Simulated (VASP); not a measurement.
# AlH7 (P1) in VASP: a series of runs

AlH7 is run at these levels: PBE; tasks: relaxation of shape and atoms at fixed volume, single point.

All numbers are computed with VASP 6.6.1; they aren't measurements. Logs are shortened: lines on timing, memory, paths and dates and some standing lists are left out, and cuts for length are marked.

### Step 1. The cell of the first run

The typed cell holds 16 atoms: a = 4.632 Å, b = 7.692 Å, c = 7.732 Å, α = 61.62°, β = 82.78°, γ = 81.27°.

### Step 2. Relaxation of shape and atoms at fixed volume, PBE (14.94 Å³/atom)

The input, INCAR:

```
  ALGO = Normal
  EDIFF = 1E-7
  EDIFFG = -0.01
  ENCUT = 600
  GGA = PE
  IBRION = 2
  ISIF = 4
  ISMEAR = 0
  LASPH = T
  LCHARG = F
  LREAL = Auto
  LWAVE = F
  NELM = 60
  NSW = 50
  PREC = Accurate
  SIGMA = 0.02
```

The input, KPOINTS:

```
k-points
0
Gamma
  6 4 4
```

The input, POSCAR:

```
AlH7
1.0
    4.6294743188      0.1417849685      0.0196562218
    0.9349042615      7.6337759299     -0.1032627943
    0.8300843944      3.6927990898      6.7425898154
Al H
2 14
Direct
    0.9786509512      0.9281424005      0.0284341526
    0.4786977070      0.9281102089      0.0280119615
    0.5522760618      0.6346469453      0.6521416471
    0.4529336840      0.5571853083      0.7135011083
    0.0237801198      0.9297228530      0.5504735035
    0.9075786648      0.9872505008      0.4804044008
    0.0132098145      0.3473210490      0.5422179720
    0.1175101709      0.4218579312      0.4822545503
    0.6112199214      0.3805400682      0.1495094033
    0.4919857628      0.3165437868      0.2040638960
    0.2633677090      0.9325673332      0.8559465499
    0.1845231435      0.0942486858      0.0401591128
    0.7194028511      0.0984990359      0.8680167538
    0.2380586758      0.7579987105      0.1884327713
    0.6935686549      0.9229395357      0.2008009291
    0.7732361077      0.7624256468      0.0156312874
```

Potentials or basis: VASP PAW PBE potentials, release 64 (Al, H).

Command:

```sh
> cat potpaw_PBE.64/Al/POTCAR potpaw_PBE.64/H/POTCAR > POTCAR
> mpirun -np 1 vasp_std > vasp.out
```

OUTCAR:

```text
EDIFF = 1E-7
   EDIFFG = -0.01
   ENCUT = 600
   GGA = PE
   IBRION = 2
   ISIF = 4
   ISMEAR = 0
   LASPH = T
   LREAL = Auto
   NELM = 60
   NSW = 50
   PREC = Accurate

 ion  position               nearest neighbor table
   1  0.979  0.928  0.028-  14 1.74  15 1.74  11 1.75  13 1.75  16 1.75  12 1.75   2 2.32   2 2.32

   2  0.479  0.928  0.028-  14 1.75  11 1.75  13 1.75  15 1.75  16 1.75  12 1.75   1 2.32   1 2.32

   3  0.552  0.635  0.652-   4 0.74
   4  0.453  0.557  0.714-   3 0.74
   5  0.024  0.930  0.550-   6 0.74
   6  0.908  0.987  0.480-   5 0.74
   7  0.013  0.347  0.542-   8 0.74
   8  0.118  0.422  0.482-   7 0.74
   9  0.611  0.381  0.150-  10 0.74
  10  0.492  0.317  0.204-   9 0.74
  11  0.263  0.933  0.856-   2 1.75   1 1.75
  12  0.185  0.094  0.040-   1 1.75   2 1.75
  13  0.719  0.098  0.868-   2 1.75   1 1.75
  14  0.238  0.758  0.188-   1 1.74   2 1.75
  15  0.694  0.923  0.201-   1 1.74   2 1.75
  16  0.773  0.762  0.016-   2 1.75   1 1.75

  LATTYP: Found a triclinic cell.
 ALAT       =    13.5405366529
 B/A-ratio  =     0.5834238762
 C/A-ratio  =     1.0872969744
 COS(alpha) =     0.0024107850
 COS(beta)  =     0.4671034561
 COS(gamma) =     0.8721953297

  Lattice vectors:

 A1 = (  -1.0397241286, -11.5747527700,   6.9491154040)
 A2 = (  -0.1048198671,  -3.9409768401,   6.8458526097)
 A3 = (  -6.3944629747, -11.4683599882,  -6.6589832429)

Analysis of symmetry for initial positions (statically):
=====================================================================
 Subroutine PRICEL returns:
 Original cell was already a primitive cell.

 Routine SETGRP: Setting up the symmetry group for a
 triclinic supercell.

 Subroutine GETGRP returns: Found  1 space group operations
 (whereof  1 operations were pure point group operations)
 out of a pool of  2 trial point group operations.

The static configuration has the point symmetry C_1 .

Analysis of symmetry for dynamics (positions and initial velocities):
=====================================================================
 Subroutine PRICEL returns:
 Original cell was already a primitive cell.

 Routine SETGRP: Setting up the symmetry group for a
 triclinic supercell.

 Subroutine GETGRP returns: Found  1 space group operations
 (whereof  1 operations were pure point group operations)
 out of a pool of  2 trial point group operations.

The dynamic configuration has the point symmetry C_1 .

 Subroutine INISYM returns: Found  1 space group operations
 (whereof  1 operations are pure point group operations),
 and found     1 'primitive' translations

----------------------------------------------------------------------------------------

                                     Primitive cell

  volume of cell :     239.0884

  direct lattice vectors                    reciprocal lattice vectors
     4.629474319  0.141784968  0.019656222     0.216876931 -0.026723982 -0.012063593
     0.934904261  7.633775930 -0.103262794    -0.003694916  0.130488706 -0.071011510
     0.830084394  3.692799090  6.742589815    -0.000688834  0.002076342  0.147258591

  length of vectors
     4.631686714  7.691504673  7.732290905     0.218849960  0.148605483  0.147274840

  position of ions in fractional coordinates (direct lattice)
     0.978650951  0.928142401  0.028434153
     0.478697707  0.928110209  0.028011961
     0.552276062  0.634646945  0.652141647
     0.452933684  0.557185308  0.713501108
     0.023780120  0.929722853  0.550473504
     0.907578665  0.987250501  0.480404401
[... 8 lines left out ...]
     0.693568655  0.922939536  0.200800929
     0.773236108  0.762425647  0.015631287

  ion indices of the primitive-cell ions
   primitive index   ion index
                 1           1
                 2           2
                 3           3
                 4           4
                 5           5
                 6           6
[... 8 lines left out ...]
                15          15
                16          16

----------------------------------------------------------------------------------------

 KPOINTS: k-points

Automatic generation of k-mesh.
 Grid dimensions read from file:
 generate k-points for:    6    4    4

 Generating k-lattice:

  Cartesian coordinates                     Fractional coordinates (reciprocal lattice)
     0.036146155 -0.004453997 -0.002010599     0.166666667  0.000000000  0.000000000
    -0.000923729  0.032622177 -0.017752877     0.000000000  0.250000000  0.000000000
    -0.000172209  0.000519085  0.036814648     0.000000000  0.000000000  0.250000000

  Length of vectors
     0.036474993  0.037151371  0.036818710

  Shift w.r.t. Gamma in fractional coordinates (k-lattice)
     0.000000000  0.000000000  0.000000000

 Subroutine IBZKPT returns following result:
 ===========================================

 Found     52 irreducible k-points:

 Following reciprocal coordinates:
            Coordinates               Weight
  0.000000  0.000000  0.000000      1.000000
  0.166667 -0.000000  0.000000      2.000000
  0.333333 -0.000000  0.000000      2.000000
  0.500000 -0.000000  0.000000      1.000000
  0.000000  0.250000  0.000000      2.000000
  0.166667  0.250000  0.000000      2.000000
[... 16 lines left out ...]
  0.333333  0.250000  0.250000      2.000000
  0.500000  0.250000  0.250000      2.000000
 [... further k-points ...]
   k-points           NKPTS =     52   k-points in BZ     NKDIM =     52   number of bands    NBANDS=     19
   number of dos      NEDOS =    301   number of ions     NIONS =     16
   total plane-waves  NPLWV = 163840
   dimension x,y,z NGX =    40 NGY =   64 NGZ =   64
   dimension x,y,z NGXF=    80 NGYF=  128 NGZF=  128
   ions per type =               2  14
   NGX,Y,Z   is equivalent  to a cutoff of  14.36, 13.83, 13.76 a.u.
   NGXF,Y,Z  is equivalent  to a cutoff of  28.71, 27.67, 27.52 a.u.
 SYSTEM =  unknown system
   PREC   = accura    normal or accurate (medium, high low for compatibility)
   ISTART =      0    job   : 0-new  1-cont  2-samecut
   ICHARG =      2    charge: 1-file 2-atom 10-const
   ISPIN  =      1    spin polarized calculation?
   LNONCOLLINEAR =      F non collinear calculations
   LSORBIT =      F    spin-orbit coupling
   LASPH  =      T    aspherical Exc in radial PAW
   ENCUT  =  600.0 eV  44.10 Ry    6.64 a.u.   9.25 15.36 15.44*2*pi/ulx,y,z
   NELM   =     60;   NELMIN=  2; NELMDL= -5     # of ELM steps
   EDIFF  = 0.1E-06   stopping-criterion for ELM
   LREAL  =      T    real-space projection
   EDIFFG = -.1E-01   stopping-criterion for IOM
   NSW    =     50    number of steps for IOM
   IBRION =      2    ionic relax: 0-MD 1-quasi-New 2-CG
   NFREE  =      1    steps in history (QN), initial steepest desc. (CG)
   ISIF   =      4    stress and relaxation
   ISYM   =      2    0-nonsym 1-usesym 2-fastsym
   POTIM  = 0.5000    time-step for ionic-motion
   TEBEG  =    0.0;   TEEND  =   0.0 temperature during run
   PSTRESS=    0.0 pullay stress
   NELECT =      20.0000    total number of electrons
   NUPDOWN=      -1.0000    fix difference up-down
   EMIN   =  10.00;   EMAX   =-10.00  energy-range for DOS
   EFERMI =   0.00;   METHOD = LEGACY
   ISMEAR =     0;   SIGMA  =   0.02  broadening in eV -4-tet -1-fermi 0-gaus
   EFERMI_NEDOS =   21; number of points for ismear=-14 and -15
   IALGO  =     38    algorithm
   IMIX   =      4    mixing-type and parameters
     AMIX     =   0.40;   BMIX     =  1.00
     AMIX_MAG =   1.60;   BMIX_MAG =  1.00
  volume/ion in A,a.u.               =      14.94       100.84
  Fermi-wavevector in a.u.,A,eV,Ry     =   0.715976  1.352999  6.974648  0.512622
  Thomas-Fermi vector in A             =   1.804277
   LORBIT       =      0    0 simple, 1 ext, 2 COOP (PROOUT), +10 PAW based schemes
   GGA     = PE    functional components
   LHFCALC =     F    Hartree Fock is set to
   AEXX    =    0.0000 exact exchange contribution
   IVDW    =     0    specifies the selected vdW correction
   LEPSILON=     F    determine dielectric tensor
   LRPA    =     F    only Hartree local field effects (RPA)
 conjugate gradient relaxation of ions
 non-spin polarized calculation
 Gauss-broadening in eV      SIGMA  =   0.02
  energy-cutoff  :      600.00
  volume of cell :      239.09
 maximum number of plane-waves:      7999
 NGX is ok and might be reduce to    40

--------------------------------------- Ionic step        1  -------------------------------------------

 number of electron      20.0000001 magnetization

 Free energy of the ion-electron system (eV)
  ---------------------------------------------------
  ext. energy  EPLUGINS =         0.00000000
  ---------------------------------------------------
  free energy    TOTEN  =       -53.70085490 eV

  energy without entropy =      -53.70085490  energy(sigma->0) =      -53.70085490

------------------------ aborting loop because EDIFF is reached ----------------------------------------

  FORCE on cell =-STRESS in cart. coord.  units (eV):
  Direction    XX          YY          ZZ          XY          YZ          ZX
  --------------------------------------------------------------------------------------
  -------------------------------------------------------------------------------------
  Total        2.3243644      0.7821671      0.8988939      0.2194236     -0.1893319     -0.1195251
  in kB       15.5760154      5.2414533      6.0236621      1.4703997     -1.2687495     -0.8009611
  external PRESSURE =       8.9470436 kB  Pullay stress =       0.0000000 kB
[... 385 lines left out ...]
  energy  without entropy=      -53.7195296922  energy(sigma->0) =      -53.71952969

--------------------------------------- Ionic step        9  -------------------------------------------

 number of electron      20.0000000 magnetization

 Free energy of the ion-electron system (eV)
  ---------------------------------------------------
  ext. energy  EPLUGINS =         0.00000000
  ---------------------------------------------------
  free energy    TOTEN  =       -53.71956160 eV

  energy without entropy =      -53.71956160  energy(sigma->0) =      -53.71956160

 E-fermi :  -3.8069     XC(G=0):  -5.4541

 val. band max:       -3.8920141115   @ k =   0.0000   0.2500   0.2500
 cond. band min:      -1.3281503324   @ k =   0.0000  -0.0000   0.5000
 fundamental gap:      2.5638637791
 Fermi energy:        -3.8069149474

 k-point     1 :       0.0000    0.0000    0.0000
  band No.  band energies     occupation
      1     -11.7044      2.00000
      2      -8.1793      2.00000
      3      -7.7771      2.00000
      4      -7.6844      2.00000
      5      -7.6008      2.00000
      6      -7.4716      2.00000
[... 11 lines left out ...]
     18       3.9343      0.00000
     19       4.2722      0.00000
[... 489 lines left out ...]
      3      -7.8522      2.00000
      4      -7.8108      2.00000
      5      -7.6530      2.00000
      6      -7.4960      2.00000
[... 11 lines left out ...]
     18       3.7100      0.00000
     19       3.8103      0.00000

 [... further k-points ...]
[... 5 lines left out ...]
  --------------------------------------------------------------------------------------
  -------------------------------------------------------------------------------------
  Total        0.1100458      0.1130764      0.1232989      0.0188514     -0.0091478      0.0044910
  in kB        0.7374383      0.7577470      0.8262497      0.1263271     -0.0613013      0.0300954
  external PRESSURE =       0.7738117 kB  Pullay stress =       0.0000000 kB
[... 31 lines left out ...]
  FREE ENERGIE OF THE ION-ELECTRON SYSTEM (eV)
  ---------------------------------------------------
  free  energy   TOTEN  =       -53.7195615955 eV

  energy  without entropy=      -53.7195615955  energy(sigma->0) =      -53.71956160

 reached required accuracy - stopping structural energy minimisation
```

Run time: 17 min. Hardware: 1 thread of Intel Xeon 6975P-C (Granite Rapids), shared host; peak memory 0.5 GiB.

What came out:

| Item | Value |
| --- | --- |
| Free energy | -53.7196 eV |
| Energy gained by relaxing | 1.2 meV/atom |
| Ionic steps | 9 |
| Pressure after relaxing | 0.1 GPa |
| Largest force after relaxing | 0.004 eV/Å |
| Band gap on the k mesh | 2.56 eV |

Forces in eV/Å, atoms in the order of the input:
```
Al   0.004  0.000  0.000
Al  -0.003 -0.001 -0.002
H    0.000 -0.001 -0.001
H   -0.001  0.000  0.001
H    0.001  0.000  0.000
H   -0.001  0.000  0.000
H   -0.002  0.001  0.001
H    0.001  0.000 -0.001
H    0.000  0.000  0.001
H    0.000  0.000  0.001
H    0.001 -0.001 -0.002
H   -0.002  0.002  0.000
H    0.000  0.001 -0.001
H    0.001  0.001  0.001
H   -0.001  0.001  0.002
H    0.003 -0.002 -0.001
```

The path:
```
step  energy change (eV)  largest force (eV/Å)  pressure (GPa)  volume (Å³)
   1              0.0000                0.2674            0.89       239.09
   2              0.0123                0.6366            0.08       239.09
   3             -0.0070                0.1261            0.59       239.09
   4             -0.0136                0.0741            0.41       239.09
   5             -0.0182                0.0755            0.10       239.09
   6             -0.0177                0.2227            0.08       239.09
   7             -0.0184                0.0299            0.09       239.09
   8             -0.0187                0.0114            0.08       239.09
   9             -0.0187                0.0040            0.08       239.09
```

Final structure:
```xyz
16
Lattice="4.6762 0.1452 0.0199 0.9511 7.5960 -0.1045 0.8423 3.6732 6.7086" Properties=species:S:1:pos:R:3 pbc="T T T"
Al    5.4830    7.2966    0.1136
Al    3.1449    7.2220    0.0998
H     3.7374    7.2977    4.3180
H     3.2466    6.9176    4.7391
H     1.4611    9.0871    3.5978
H     5.5854    9.3961    3.1361
H     0.8465    4.6310    3.6032
H     1.3589    4.9940    3.1919
H     3.3477    3.5294    0.9745
H     2.7718    3.2246    1.3469
H     2.8401   10.2572    5.6323
H     0.9853    0.9097    0.2643
H     4.1883    4.0520    5.8116
H     1.9935    6.4748    1.2059
H     4.2896    7.8579    1.2812
H     4.3553    5.9409    0.0396
```

A k mesh can miss the band edges.

### Step 3. Single point, PBE

This run uses another cell than the first one, of 16.66 Å³/atom.

The input, INCAR:

```
SYSTEM = AlH7
PREC = Accurate
ENCUT = 500
EDIFF = 1E-6
ISMEAR = 0
SIGMA = 0.1
LREAL = .FALSE.
LASPH = .TRUE.
NELM = 120
ALGO = Normal
ISIF = 2
LWAVE = .FALSE.
LCHARG = .FALSE.
GGA = PE
NBANDS = 24
GGA_COMPAT = .FALSE.
```

The input, KPOINTS:

```
regular mesh
0
G
  4 2 2
  0 0 0
```

The input, POSCAR:

```
AlH7
1.0
    4.6786065023      0.1643438656      0.1215575936
    0.9758191390      7.9886740355     -0.0807117339
    1.0070374576      3.8764767173      7.1392949455
Al H
2 14
Direct
    0.9610014334      0.9311111692      0.0329266799
    0.4613280186      0.9305161833      0.0321313720
    0.5546400913      0.6410537343      0.6510729357
    0.4766046814      0.5531517236      0.7092783783
    0.0288638168      0.9159986358      0.5510378685
    0.9283735291      0.9897066249      0.4833673409
    0.0475079380      0.3297188158      0.5396673584
    0.1312293391      0.4144679805      0.4782689947
    0.6291981284      0.3858403640      0.1310157732
    0.5143585080      0.3231114448      0.1964125460
    0.2554103627      0.9395046778      0.8653721963
    0.1648753281      0.0886680096      0.0487601463
    0.7088725065      0.0973498301      0.8816487349
    0.2132985579      0.7645540616      0.1833891920
    0.6661572364      0.9220491189      0.1997348902
    0.7582805247      0.7731976256      0.0159155930
```

Potentials or basis: VASP PAW PBE potentials, release 64 (Al, H).

Command:

```sh
> cat potpaw_PBE.64/Al/POTCAR potpaw_PBE.64/H/POTCAR > POTCAR
> mpirun -np 1 vasp_std > vasp.out
```

It took 64 s on 1 thread of Intel Xeon 8481C, shared host; peak memory 0.35 GiB.

The run converged. Its results:

```
Free energy            : -53.7118 eV
Pressure               : -0.2 GPa
Largest force          : 0.026 eV/Å
Band gap on the k mesh : 2.57 eV
```

Forces on the atoms (eV/Å):
```
Al  -0.005 -0.002 -0.003
Al   0.003  0.010  0.004
H   -0.008 -0.010  0.008
H    0.007  0.011 -0.008
H   -0.017  0.011 -0.018
H    0.014 -0.010  0.017
H    0.008  0.010 -0.008
H   -0.008 -0.009  0.008
H   -0.013 -0.008  0.012
H    0.013  0.006 -0.011
H   -0.001 -0.003 -0.002
H   -0.002 -0.002  0.001
H    0.007 -0.003  0.003
H   -0.003  0.001 -0.001
H    0.000 -0.002 -0.002
H    0.004  0.002  0.000
```

Levels at points of the mesh, in eV from the valence-band top:
```
           k point  band 7  band 8  band 9  band 10  band 11  band 12  band 13  band 14
(0.00, 0.00, 0.00)   -2.78   -2.77   -0.01     0.00     2.57     5.77     6.41     6.71
(0.50, 0.00, 0.00)   -1.66   -1.64   -1.63    -1.63     5.86     6.01     6.17     6.72
(0.00, 0.50, 0.00)   -2.72   -2.67   -0.02     0.00     2.57     5.35     6.43     6.74
(0.50, 0.50, 0.00)   -1.64   -1.64   -1.61    -1.59     5.69     6.35     6.38     6.62
(0.00, 0.00, 0.50)   -2.73   -2.66   -0.02    -0.01     2.57     5.27     6.35     6.53
(0.50, 0.00, 0.50)   -1.65   -1.63   -1.61    -1.58     5.70     6.11     6.48     6.66
(0.00, 0.50, 0.50)   -2.74   -2.66   -0.01     0.00     2.57     5.48     6.39     6.58
(0.50, 0.50, 0.50)   -1.65   -1.64   -1.61    -1.59     5.89     6.10     6.39     6.58
```

Caveat: the k points lie up to 0.45 Å⁻¹ apart.
